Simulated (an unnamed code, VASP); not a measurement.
# AgS: VASP beside the unnamed code

```
Ag S
1.0
     0.00000    2.84795    2.84795
     2.84795    0.00000    2.84795
     2.84795    2.84795    0.00000
Ag S
1 1
Cartesian
  0.0000 0.0000 0.0000
  1.4240 1.4240 1.4240
```

Alike in both runs: functional PBE; k mesh 12 × 12 × 12; occupations gaussian, width 0.1 eV; no spin polarisation.

The unnamed code relaxed the structure, and its values are those at the end. VASP's run is a single point on that final structure, the one shown.

|  | VASP | unnamed code |
| --- | --- | --- |
| version | VASP 6.6.1 | unnamed code |
| potentials or method | VASP PAW PBE potentials, release 64 (Ag, S) | scalar-relativistic, plane waves, PAW |
| plane-wave cutoff (eV) | 500 | 420 |
| valence electrons in the cell | 17 | 25 |

|  | VASP | unnamed code | unnamed code less VASP |
| --- | --- | --- | --- |
| gap on the k mesh at the Fermi level (eV) | none | none | - |
| pressure (GPa) | -0.1 | 0.0 | +0.06 |

A gap of «none» marks a metal or a gap that the smearing closes. VASP's potentials hold 17 valence electrons a cell and the unnamed code's 25, so a difference there can come from the potentials and not from the codes.
